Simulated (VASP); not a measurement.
# YbCuOs3 (I4mm) in VASP: single point with r2SCAN

Aim: the single point of YbCuOs3 with r2SCAN.

All numbers are computed with VASP 6.6.1; they aren't measurements. Logs are shortened: lines on timing, memory, paths and dates and some standing lists are left out, and cuts for length are marked.

## Step 1: The cell of the first run

Symmetry: I4mm, No. 107, tetragonal system. The conventional cell has a = 3.973 Å, b = 3.973 Å, c = 9.760 Å, α = 90.00°, β = 90.00°, γ = 90.00°. Yb (site symmetry 4mm) has 13 Os at 3.02 to 3.77 Å and 5 Cu at 3.02 to 3.76 Å and 4 Yb at 3.97 Å within 4.0 Å. Within 2.9 Å of Cu (site symmetry 4mm) lie 5 Os at 2.23 to 2.39 Å. Os (site symmetry 2mm) has 6 Os at 2.39 to 2.81 Å and 2 Cu at 2.39 Å and 4 Yb at 3.14 to 3.15 Å within 3.2 Å. Within 2.9 Å of Os (site symmetry 4mm) lie 1 Cu at 2.23 Å and 4 Os at 2.39 Å.

## Step 2: Single point, r2SCAN

POSCAR

```
YbCuOs3
1.0
    0.0000000000      3.9729790000      0.0000000000
    3.9729790000      0.0000000000      0.0000000000
    1.9864900000      1.9864900000     -4.8799380000
Yb Cu Os
1 1 3
Direct
    0.1365000000      0.1365000000      0.7270000000
    0.5221000000      0.5221000000      0.9558000000
    0.8858000000      0.3858000000      0.2284000000
    0.3858000000      0.8858000000      0.2284000000
    0.7504000000      0.7504000000      0.4992000000
```

INCAR.step1

```
SYSTEM = YbCuOs3
ALGO = Normal
EDIFF = 1E-4
ENCUT = 520
GGA = PE
ISMEAR = -1
LASPH = .True.
LCHARG = .False.
LREAL = .False.
LWAVE = .True.
NBANDS = 38
NELM = 60
PREC = Accurate
SIGMA = 0.0408
```

INCAR.step2

```
SYSTEM = YbCuOs3
ALGO = Normal
EDIFF = 1E-6
ENCUT = 520
ISIF = 2
ISMEAR = -1
ISTART = 1
LASPH = .True.
LCHARG = .True.
LELF = .True.
LMIXTAU = .True.
LREAL = .False.
LVHAR = .True.
LWAVE = .False.
METAGGA = R2SCAN
NBANDS = 38
NELM = 60
PREC = Accurate
SIGMA = 0.0408
```

KPOINTS

```
k-points
0
Gamma
  6 6 6
  0 0 0
```

Potentials or basis: VASP PAW PBE potentials, release 64 (Yb, Cu, Os).

Run with:

```console
cat potpaw_PBE.64/Yb/POTCAR potpaw_PBE.64/Cu/POTCAR potpaw_PBE.64/Os/POTCAR > POTCAR
cp INCAR.step1 INCAR
mpirun -np 1 vasp_std > vasp.out
cp INCAR.step2 INCAR
mpirun -np 1 vasp_std > vasp.out
```

OUTCAR:

```text
SYSTEM = YbCuOs3
   EDIFF = 1E-6
   ENCUT = 520
   ISIF = 2
   ISMEAR = -1
   ISTART = 1
   LASPH = .True.
   LREAL = .False.
   METAGGA = R2SCAN
   NELM = 60
   PREC = Accurate

 ion  position               nearest neighbor table
   1  0.136  0.136  0.727-   5 3.02   5 3.02   5 3.02   5 3.02   2 3.02   2 3.02   2 3.02   2 3.02
                             3 3.14   4 3.14   3 3.14   4 3.14   3 3.15   4 3.15   4 3.15   3 3.15
   2  0.522  0.522  0.956-   5 2.23   4 2.39   3 2.39   4 2.39   3 2.39   1 3.02   1 3.02   1 3.02
                             1 3.02
   3  0.886  0.386  0.228-   5 2.39   5 2.39   2 2.39   2 2.39   4 2.81   4 2.81   4 2.81   4 2.81
                             1 3.14   1 3.14   1 3.15   1 3.15
   4  0.386  0.886  0.228-   5 2.39   5 2.39   2 2.39   2 2.39   3 2.81   3 2.81   3 2.81   3 2.81
                             1 3.14   1 3.14   1 3.15   1 3.15
   5  0.750  0.750  0.499-   2 2.23   3 2.39   4 2.39   3 2.39   4 2.39   1 3.02   1 3.02   1 3.02
                             1 3.02

  LATTYP: Found a body centered tetragonal cell.
 ALAT       =     3.9729790000
 C/A-ratio  =     2.4565637019

  Lattice vectors:

 A1 = (  -1.9864900000,   1.9864890000,   4.8799380000)
 A2 = (   1.9864890000,  -1.9864900000,   4.8799380000)
 A3 = (   1.9864900000,   1.9864900000,  -4.8799380000)

Analysis of symmetry for initial positions (statically):
=====================================================================
 Subroutine PRICEL returns:
 Original cell was already a primitive cell.

 Routine SETGRP: Setting up the symmetry group for a
 body centered tetragonal supercell.

 Subroutine GETGRP returns: Found  8 space group operations
 (whereof  8 operations were pure point group operations)
 out of a pool of 16 trial point group operations.

The static configuration has the point symmetry C_4v.

Analysis of symmetry for dynamics (positions and initial velocities):
=====================================================================
 Subroutine PRICEL returns:
 Original cell was already a primitive cell.

 Routine SETGRP: Setting up the symmetry group for a
 body centered tetragonal supercell.

 Subroutine GETGRP returns: Found  8 space group operations
 (whereof  8 operations were pure point group operations)
 out of a pool of 16 trial point group operations.

The dynamic configuration has the point symmetry C_4v.

 Subroutine INISYM returns: Found  8 space group operations
 (whereof  8 operations are pure point group operations),
 and found     1 'primitive' translations

----------------------------------------------------------------------------------------

                                     Primitive cell

  volume of cell :      77.0277

  direct lattice vectors                    reciprocal lattice vectors
     0.000000000  3.972979000  0.000000000     0.000000000  0.251700298  0.102460344
     3.972979000  0.000000000  0.000000000     0.251700298  0.000000000  0.102460344
     1.986490000  1.986490000 -4.879938000     0.000000000  0.000000000 -0.204920636

  length of vectors
     3.972979000  3.972979000  5.630815210     0.271755703  0.271755703  0.204920636

  position of ions in fractional coordinates (direct lattice)
     0.136500000  0.136500000  0.727000000
     0.522100000  0.522100000  0.955800000
     0.885800000  0.385800000  0.228400000
     0.385800000  0.885800000  0.228400000
     0.750400000  0.750400000  0.499200000

  ion indices of the primitive-cell ions
   primitive index   ion index
                 1           1
                 2           2
                 3           3
                 4           4
                 5           5

----------------------------------------------------------------------------------------

 KPOINTS: k-points

Automatic generation of k-mesh.
 Grid dimensions read from file:
 generate k-points for:    6    6    6

 Generating k-lattice:

  Cartesian coordinates                     Fractional coordinates (reciprocal lattice)
     0.000000000  0.041950050  0.017076724     0.166666667  0.000000000  0.000000000
     0.041950050  0.000000000  0.017076724     0.000000000  0.166666667  0.000000000
     0.000000000  0.000000000 -0.034153439     0.000000000  0.000000000  0.166666667

  Length of vectors
     0.045292617  0.045292617  0.034153439

  Shift w.r.t. Gamma in fractional coordinates (k-lattice)
     0.000000000  0.000000000  0.000000000

 Subroutine IBZKPT returns following result:
 ===========================================

 Found     30 irreducible k-points:

 Following reciprocal coordinates:
            Coordinates               Weight
  0.000000  0.000000  0.000000      1.000000
  0.166667  0.000000 -0.000000      8.000000
  0.333333  0.000000  0.000000      8.000000
  0.500000  0.000000 -0.000000      4.000000
  0.166667  0.166667 -0.000000      8.000000
  0.333333  0.166667 -0.000000     16.000000
[... 16 lines left out ...]
 -0.333333 -0.333333  0.166667      4.000000
 -0.166667 -0.333333  0.166667     16.000000
 [... further k-points ...]
   k-points           NKPTS =     30   k-points in BZ     NKDIM =     30   number of bands    NBANDS=     38
   number of dos      NEDOS =    301   number of ions     NIONS =      5
   total plane-waves  NPLWV =  37800
   dimension x,y,z NGX =    30 NGY =   30 NGZ =   42
   dimension x,y,z NGXF=    60 NGYF=   60 NGZF=   84
   ions per type =               1   1   3
   NGX,Y,Z   is equivalent  to a cutoff of  12.55, 12.55, 12.40 a.u.
   NGXF,Y,Z  is equivalent  to a cutoff of  25.11, 25.11, 24.80 a.u.
 SYSTEM =  YbCuOs3
   PREC   = accura    normal or accurate (medium, high low for compatibility)
   ISTART =      1    job   : 0-new  1-cont  2-samecut
   ICHARG =      0    charge: 1-file 2-atom 10-const
   ISPIN  =      1    spin polarized calculation?
   LNONCOLLINEAR =      F non collinear calculations
   LSORBIT =      F    spin-orbit coupling
   LASPH  =      T    aspherical Exc in radial PAW
   ENCUT  =  520.0 eV  38.22 Ry    6.18 a.u.   7.39  7.39 10.47*2*pi/ulx,y,z
   NELM   =     60;   NELMIN=  2; NELMDL=  0     # of ELM steps
   EDIFF  = 0.1E-05   stopping-criterion for ELM
   LREAL  =      F    real-space projection
   EDIFFG = 0.1E-04   stopping-criterion for IOM
   NSW    =      0    number of steps for IOM
   IBRION =     -1    ionic relax: 0-MD 1-quasi-New 2-CG
   NFREE  =      0    steps in history (QN), initial steepest desc. (CG)
   ISIF   =      2    stress and relaxation
   ISYM   =      2    0-nonsym 1-usesym 2-fastsym
   POTIM  = 0.5000    time-step for ionic-motion
   TEBEG  =    0.0;   TEEND  =   0.0 temperature during run
   PSTRESS=    0.0 pullay stress
   NELECT =      59.0000    total number of electrons
   NUPDOWN=      -1.0000    fix difference up-down
   EMIN   =  10.00;   EMAX   =-10.00  energy-range for DOS
   EFERMI =   0.00;   METHOD = LEGACY
   ISMEAR =    -1;   SIGMA  =   0.04  broadening in eV -4-tet -1-fermi 0-gaus
   EFERMI_NEDOS =   21; number of points for ismear=-14 and -15
   IALGO  =     38    algorithm
   IMIX   =      4    mixing-type and parameters
     AMIX     =   0.40;   BMIX     =  1.00
     AMIX_MAG =   1.60;   BMIX_MAG =  1.00
  volume/ion in A,a.u.               =      15.41       103.96
  Fermi-wavevector in a.u.,A,eV,Ry     =   1.497878  2.830580 30.526571  2.243640
  Thomas-Fermi vector in A             =   2.609710
   LORBIT       =      0    0 simple, 1 ext, 2 COOP (PROOUT), +10 PAW based schemes
   METAGGA = R2SCAN    functional components
   LHFCALC =     F    Hartree Fock is set to
   AEXX    =    0.0000 exact exchange contribution
   IVDW    =     0    specifies the selected vdW correction
   LEPSILON=     F    determine dielectric tensor
   LRPA    =     F    only Hartree local field effects (RPA)
 non-spin polarized calculation
  energy-cutoff  :      520.00
  volume of cell :       77.03
 maximum number of plane-waves:      2115
 NGX is ok and might be reduce to    30
   NGX = 15   NGY = 15   NGZ = 21

 number of electron      58.9999995 magnetization

 Free energy of the ion-electron system (eV)
  ---------------------------------------------------
  ext. energy  EPLUGINS =         0.00000000
  ---------------------------------------------------
  free energy    TOTEN  =      -202.96560445 eV

  energy without entropy =     -202.93290726  energy(sigma->0) =     -202.94925586

 E-fermi :   7.1412     XC(G=0): -14.1365

 val. band max:        7.1260636771   @ k =  -0.1667   0.5000   0.1667
 cond. band min:       7.1680170958   @ k =  -0.3333   0.0000   0.1667
 fundamental gap:      0.0419534186
 Fermi energy:         7.1412381854

 k-point     1 :       0.0000    0.0000    0.0000
  band No.  band energies     occupation
      1     -45.7788      2.00000
      2     -17.4652      2.00000
      3     -17.4059      2.00000
      4     -17.4059      2.00000
      5      -2.9405      2.00000
      6       0.2703      2.00000
[... 30 lines left out ...]
     37      10.9965      0.00000
     38      13.4964      0.00000

 k-point     2 :       0.1667    0.0000   -0.0000
  band No.  band energies     occupation
      1     -45.7781      2.00000
      2     -17.4638      2.00000
      3     -17.4348      2.00000
      4     -17.4053      2.00000
      5      -2.4872      2.00000
      6       0.4588      2.00000
[... 30 lines left out ...]
     37      10.8284      0.00000
     38      13.0916      0.00000

 k-point     3 :       0.3333    0.0000    0.0000
  band No.  band energies     occupation
      1     -45.7767      2.00000
      2     -17.4923      2.00000
      3     -17.4592      2.00000
      4     -17.4039      2.00000
      5      -1.2815      2.00000
      6       0.6739      2.00000
[... 30 lines left out ...]
     37      11.6477      0.00000
     38      13.2242      0.00000

 k-point     4 :       0.5000    0.0000   -0.0000
  band No.  band energies     occupation
      1     -45.7761      2.00000
      2     -17.5197      2.00000
      3     -17.4573      2.00000
      4     -17.4032      2.00000
      5      -0.0695      2.00000
      6       0.5311      2.00000
[... 30 lines left out ...]
     37      12.6864      0.00000
     38      13.6189      0.00000
[... 703 lines left out ...]
      4     -17.4265      2.00000
      5      -0.1177      2.00000
      6       0.4603      2.00000
[... 30 lines left out ...]
     37      11.7699      0.00000
     38      12.6319      0.00000

 k-point    23 :      -0.3333   -0.3333    0.1667
  band No.  band energies     occupation
      1     -45.7751      2.00000
      2     -17.4778      2.00000
      3     -17.4771      2.00000
      4     -17.4578      2.00000
      5      -0.3397      2.00000
      6       0.6275      2.00000
[... 30 lines left out ...]
     37      11.4682      0.00000
     38      12.2469      0.00000

 k-point    24 :      -0.1667   -0.3333    0.1667
  band No.  band energies     occupation
      1     -45.7761      2.00000
      2     -17.4860      2.00000
      3     -17.4634      2.00000
      4     -17.4278      2.00000
      5      -0.5450      2.00000
      6       0.3164      2.00000
[... 30 lines left out ...]
     37      12.7707      0.00000
     38      12.8839      0.00000

 [... further k-points ...]
[... 5 lines left out ...]
  --------------------------------------------------------------------------------------
  -------------------------------------------------------------------------------------
  Total       14.3379511     14.3379511     17.5240164      0.0000000     -0.0000018     -0.0000018
  in kB      298.2296608    298.2296608    364.4998794      0.0000000     -0.0000373     -0.0000373
  external PRESSURE =     320.3197337 kB  Pullay stress =       0.0000000 kB

 VOLUME and BASIS-vectors are now :
 -----------------------------------------------------------------------------
  energy-cutoff  :      520.00
  volume of cell :       77.03
      direct lattice vectors                 reciprocal lattice vectors
     0.000000000  3.972979000  0.000000000     0.000000000  0.251700298  0.102460344
     3.972979000  0.000000000  0.000000000     0.251700298  0.000000000  0.102460344
     1.986490000  1.986490000 -4.879938000     0.000000000  0.000000000 -0.204920636

 POSITION                                       TOTAL-FORCE (eV/Angst)
 -----------------------------------------------------------------------------------
      1.98649      1.98649     -3.54771         0.000000      0.000000     -0.408669
      3.97298      3.97298     -4.66424        -0.000000     -0.000000      0.870617
      1.98649      3.97298     -1.11458         0.000000      0.000000     -0.606930
      3.97298      1.98649     -1.11458         0.000000      0.000000     -0.606930
      3.97298      3.97298     -2.43607        -0.000000     -0.000000      0.751913
 -----------------------------------------------------------------------------------
    total drift:                                0.000244      0.000244     -0.007886

  FREE ENERGIE OF THE ION-ELECTRON SYSTEM (eV)
  ---------------------------------------------------
  free  energy   TOTEN  =      -202.9656044477 eV

  energy  without entropy=     -202.9329072632  energy(sigma->0) =     -202.94925586
```

It took 8.5 min on 1 thread of Intel Xeon 6975P-C (Granite Rapids), shared host; peak memory 0.26 GiB.

Results:

```
Free energy   : -202.9656 eV
Pressure      : 32.0 GPa
Largest force : 0.871 eV/Å
```

Forces on the atoms (eV/Å):
```
Yb   0.000  0.000 -0.409
Cu   0.000  0.000  0.871
Os   0.000  0.000 -0.607
Os   0.000  0.000 -0.607
Os   0.000  0.000  0.752
```

Levels at points of the mesh, in eV from the Fermi level:
```tsv
k point	band 27	band 28	band 29	band 30	band 31	band 32
(0.00, 0.00, 0.00)	-0.41	-0.39	-0.39	0.12	0.41	1.01
(0.50, 0.00, 0.00)	-0.54	-0.51	-0.46	-0.18	0.03	0.66
(0.50, 0.50, 0.00)	-0.52	-0.40	-0.12	0.32	0.34	0.93
(0.00, 0.00, 0.50)	-0.44	-0.20	0.05	0.05	0.75	1.62
```

Caveat: the PAW data sets were made with another functional, which shifts forces and pressure a little; spin-orbit coupling is left out, which moves the levels of the heavy elements; without U or exact exchange the f levels are misplaced, which can close gaps and shift moments and volumes. Spin polarisation is off, so any magnetic state and its effect on volume and gap are missing.
